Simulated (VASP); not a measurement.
# HfHCl3 (Immm) in VASP: single point with PBE

Aim: the single point of HfHCl3 with PBE.

Everything below comes from runs of VASP 6.6.1. Logs are shortened: lines on timing, memory, paths and dates and some standing lists are left out, and cuts for length are marked.

## Step 1: The cell of the first run

It takes space group Immm (No. 71, orthorhombic). The conventional cell has a = 3.984 Å, b = 5.057 Å, c = 13.287 Å, α = 90.00°, β = 90.00°, γ = 90.00°. Within 2.6 Å of Hf (site symmetry mmm) lie 2 H at 1.99 Å and 4 Cl at 2.34 to 2.53 Å. Within 2.6 Å of H (site symmetry mmm) lie 2 Hf at 1.99 Å. Within 3.1 Å of Cl (site symmetry mm2) lie 1 Hf at 2.34 Å and 2 H at 3.07 Å. Cl (site symmetry mmm) has 2 Hf at 2.53 Å and 4 H at 3.22 Å within 3.3 Å.

The cell was generated, and may not be a known phase.

## Step 2: Single point, PBE

INCAR

```
  PREC = Accurate
  ENCUT = 500
  EDIFF = 1E-6
  ISMEAR = 0
  SIGMA = 0.15
  LREAL = False
  LASPH = True
  NELM = 120
  ALGO = Normal
  ISIF = 2
  LWAVE = False
  LCHARG = True
  GGA = PE
  LELF = True
  LVHAR = True
  NBANDS = 24
  GGA_COMPAT = False
```

KPOINTS

```
regular mesh
0
Gamma
  4 4 4
```

POSCAR

```
HfHCl3
1.0
   -1.9919246010      2.5286454089      6.6437072711
    1.9919246010     -2.5286454089      6.6437072711
    1.9919246010      2.5286454089     -6.6437072711
Hf H Cl
1 1 3
Direct
    0.0000000000      0.0000000000      0.0000000000
    0.0000000000      0.5000000000      0.5000000000
    0.8238204606      0.8238204606      0.0000000000
    0.5000000000      0.0000000000      0.5000000000
    0.1761795394      0.1761795394      0.0000000000
```

Potentials or basis: VASP PAW PBE potentials, release 64 (Hf_pv, H, Cl).

Run with:

```console
$ cat potpaw_PBE.64/Hf_pv/POTCAR potpaw_PBE.64/H/POTCAR potpaw_PBE.64/Cl/POTCAR > POTCAR
$ mpirun -np 1 vasp_std > vasp.out
```

OUTCAR:

```text
PREC = Accurate
   ENCUT = 500
   EDIFF = 1E-6
   ISMEAR = 0
   LREAL = False
   LASPH = True
   NELM = 120
   ISIF = 2
   GGA = PE

 ion  position               nearest neighbor table
   1  0.000  0.000  0.000-   2 1.99   2 1.99   5 2.34   3 2.34   4 2.53   4 2.53
   2  0.000  0.500  0.500-   1 1.99   1 1.99
   3  0.824  0.824  0.000-   1 2.34
   4  0.500  0.000  0.500-   1 2.53   1 2.53
   5  0.176  0.176  0.000-   1 2.34

  LATTYP: Found a body centered orthorhombic cell.
 ALAT       =     3.9838492020
 B/A-ratio  =     1.2694483554
 C/A-ratio  =     3.3353206581

  Lattice vectors:

 A1 = (  -1.9919246010,   2.5286454089,   6.6437072711)
 A2 = (   1.9919246010,  -2.5286454089,   6.6437072711)
 A3 = (   1.9919246010,   2.5286454089,  -6.6437072711)

Analysis of symmetry for initial positions (statically):
=====================================================================
 Subroutine PRICEL returns:
 Original cell was already a primitive cell.

 Routine SETGRP: Setting up the symmetry group for a
 body centered orthorhombic supercell.

 Subroutine GETGRP returns: Found  8 space group operations
 (whereof  8 operations were pure point group operations)
 out of a pool of  8 trial point group operations.

The static configuration has the point symmetry D_2h.

Analysis of symmetry for dynamics (positions and initial velocities):
=====================================================================
 Subroutine PRICEL returns:
 Original cell was already a primitive cell.

 Routine SETGRP: Setting up the symmetry group for a
 body centered orthorhombic supercell.

 Subroutine GETGRP returns: Found  8 space group operations
 (whereof  8 operations were pure point group operations)
 out of a pool of  8 trial point group operations.

The dynamic configuration has the point symmetry D_2h.

 Subroutine INISYM returns: Found  8 space group operations
 (whereof  8 operations are pure point group operations),
 and found     1 'primitive' translations

----------------------------------------------------------------------------------------

                                     Primitive cell

  volume of cell :     133.8540
[... 84 lines left out ...]
   LSORBIT =      F    spin-orbit coupling
   LASPH  =      T    aspherical Exc in radial PAW
   ENCUT  =  500.0 eV  36.75 Ry    6.06 a.u.  13.46 13.46 13.46*2*pi/ulx,y,z
   NELM   =    120;   NELMIN=  2; NELMDL= -5     # of ELM steps
   EDIFF  = 0.1E-05   stopping-criterion for ELM
   LREAL  =      F    real-space projection
   EDIFFG = 0.1E-04   stopping-criterion for IOM
   NSW    =      0    number of steps for IOM
   IBRION =     -1    ionic relax: 0-MD 1-quasi-New 2-CG
   NFREE  =      0    steps in history (QN), initial steepest desc. (CG)
   ISIF   =      2    stress and relaxation
   ISYM   =      2    0-nonsym 1-usesym 2-fastsym
   POTIM  = 0.5000    time-step for ionic-motion
   TEBEG  =    0.0;   TEEND  =   0.0 temperature during run
   PSTRESS=    0.0 pullay stress
   NELECT =      32.0000    total number of electrons
   NUPDOWN=      -1.0000    fix difference up-down
   EMIN   =  10.00;   EMAX   =-10.00  energy-range for DOS
   EFERMI =   0.00;   METHOD = LEGACY
   ISMEAR =     0;   SIGMA  =   0.15  broadening in eV -4-tet -1-fermi 0-gaus
   EFERMI_NEDOS =   21; number of points for ismear=-14 and -15
   IALGO  =     38    algorithm
   IMIX   =      4    mixing-type and parameters
     AMIX     =   0.40;   BMIX     =  1.00
     AMIX_MAG =   1.60;   BMIX_MAG =  1.00
  volume/ion in A,a.u.               =      26.77       180.66
  Fermi-wavevector in a.u.,A,eV,Ry     =   1.016048  1.920053 14.046033  1.032354
  Thomas-Fermi vector in A             =   2.149370
   LORBIT       =      0    0 simple, 1 ext, 2 COOP (PROOUT), +10 PAW based schemes
   GGA     = PE    functional components
   LHFCALC =     F    Hartree Fock is set to
   AEXX    =    0.0000 exact exchange contribution
   IVDW    =     0    specifies the selected vdW correction
   LEPSILON=     F    determine dielectric tensor
   LRPA    =     F    only Hartree local field effects (RPA)
 non-spin polarized calculation
 Gauss-broadening in eV      SIGMA  =   0.15
  energy-cutoff  :      500.00
  volume of cell :      133.85
 maximum number of plane-waves:      3423
 NGX is ok and might be reduce to    54

 number of electron      31.9999997 magnetization

 Free energy of the ion-electron system (eV)
  ---------------------------------------------------
  ext. energy  EPLUGINS =         0.00000000
  ---------------------------------------------------
  free energy    TOTEN  =       -25.11988778 eV

  energy without entropy =      -25.11988778  energy(sigma->0) =      -25.11988778

 E-fermi :  -0.4418     XC(G=0):  -7.6087

 val. band max:       -1.1472966344   @ k =   0.0000   0.5000  -0.0000
 cond. band min:       0.6531923940   @ k =   0.0000   0.5000  -0.0000
 fundamental gap:      1.8004890285
 Fermi energy:        -0.4418386048

 k-point     1 :       0.0000    0.0000    0.0000
  band No.  band energies     occupation
      1     -31.8242      2.00000
      2     -31.5574      2.00000
      3     -31.4830      2.00000
      4     -15.8122      2.00000
      5     -14.4405      2.00000
      6     -13.8563      2.00000
[... 475 lines left out ...]
     23       7.4320      0.00000
     24       8.1826      0.00000

------------------------ aborting loop because EDIFF is reached ----------------------------------------

  FORCE on cell =-STRESS in cart. coord.  units (eV):
  Direction    XX          YY          ZZ          XY          YZ          ZX
  --------------------------------------------------------------------------------------
  -------------------------------------------------------------------------------------
  Total       -0.1645720     -0.3391812     -0.0374457      0.0000000      0.0000000      0.0000000
  in kB       -1.9698589     -4.0598604     -0.4482101      0.0000000      0.0000000      0.0000000
  external PRESSURE =      -2.1593098 kB  Pullay stress =       0.0000000 kB

 VOLUME and BASIS-vectors are now :
 -----------------------------------------------------------------------------
  energy-cutoff  :      500.00
  volume of cell :      133.85
      direct lattice vectors                 reciprocal lattice vectors
    -1.991924601  2.528645409  6.643707271     0.000000000  0.197734328  0.075259186
     1.991924601 -2.528645409  6.643707271     0.251013517  0.000000000  0.075259186
     1.991924601  2.528645409 -6.643707271     0.251013517  0.197734328  0.000000000

 POSITION                                       TOTAL-FORCE (eV/Angst)
 -----------------------------------------------------------------------------------
      0.00000      0.00000      0.00000        -0.000000      0.000000      0.000000
      1.99192      0.00000      0.00000        -0.000000      0.000000     -0.000000
      0.00000      0.00000     10.94644         0.000000      0.000000      0.113243
      0.00000      2.52865      0.00000        -0.000000      0.000000      0.000000
      0.00000      0.00000      2.34097         0.000000     -0.000000     -0.113243
 -----------------------------------------------------------------------------------
    total drift:                                0.000000      0.000000     -0.000000

  FREE ENERGIE OF THE ION-ELECTRON SYSTEM (eV)
  ---------------------------------------------------
  free  energy   TOTEN  =       -25.1198877849 eV

  energy  without entropy=      -25.1198877849  energy(sigma->0) =      -25.11988778
```

OSZICAR:

```text
N       E                     dE             d eps       ncg     rms          rms(c)
DAV:   1     0.189097403761E+03    0.18910E+03   -0.14246E+04   880   0.110E+03
DAV:   2    -0.126017927273E+02   -0.20170E+03   -0.19116E+03  1208   0.246E+02
DAV:   3    -0.274422958188E+02   -0.14841E+02   -0.14753E+02  1128   0.628E+01
DAV:   4    -0.276767538019E+02   -0.23446E+00   -0.23437E+00  1104   0.953E+00
DAV:   5    -0.276824857633E+02   -0.57320E-02   -0.57314E-02  1128   0.150E+00    0.483E+01
DAV:   6    -0.253926752436E+02    0.22898E+01   -0.30646E+00  1056   0.964E+00    0.360E+01
DAV:   7    -0.253000926701E+02    0.92583E-01   -0.23327E+00  1072   0.863E+00    0.561E+00
DAV:   8    -0.251398844086E+02    0.16021E+00   -0.66813E-01   984   0.512E+00    0.123E+00
DAV:   9    -0.251204738883E+02    0.19411E-01   -0.71931E-02  1032   0.181E+00    0.124E+00
DAV:  10    -0.251198725321E+02    0.60136E-03   -0.10200E-02  1120   0.554E-01    0.652E-01
DAV:  11    -0.251198625277E+02    0.10004E-04   -0.56176E-04  1088   0.159E-01    0.593E-02
DAV:  12    -0.251198754337E+02   -0.12906E-04   -0.11155E-04  1128   0.620E-02    0.898E-02
DAV:  13    -0.251198859846E+02   -0.10551E-04   -0.22691E-05  1032   0.293E-02    0.118E-02
DAV:  14    -0.251198876124E+02   -0.16277E-05   -0.29566E-06  1136   0.100E-02    0.463E-03
DAV:  15    -0.251198877849E+02   -0.17255E-06   -0.60484E-07   792   0.588E-03
   1 F= -.25119888E+02 E0= -.25119888E+02  d E =-.724851E-12
```

stdout:

```text
POSCAR found type information on POSCAR HfH Cl
 POSCAR found :  3 types and       5 ions
 scaLAPACK will be used
 LDA part: xc-table for (Slater+PW92), standard interpolation
 POSCAR, INCAR and KPOINTS ok, starting setup
 FFT: planning ... GRIDC
 FFT: planning ... GRID_SOFT
 FFT: planning ... GRID
 WAVECAR not read
 entering main loop
```

Wall time 2.2 min (1 thread of Intel Xeon 8481C, shared host); peak memory 0.41 GiB.

Results:

```yaml
Free_energy: -25.1199 eV
Pressure: -0.2 GPa
Largest_force: 0.113 eV/Å
Band_gap_on_the_k_mesh: 1.80 eV
```

Forces in eV/Å, atoms in the order of the input:
```
Hf   0.000  0.000  0.000
H    0.000  0.000  0.000
Cl   0.000  0.000  0.113
Cl   0.000  0.000  0.000
Cl   0.000  0.000 -0.113
```

Caveat: spin-orbit coupling is left out, which moves the levels of the heavy elements. A k mesh can miss the band edges.
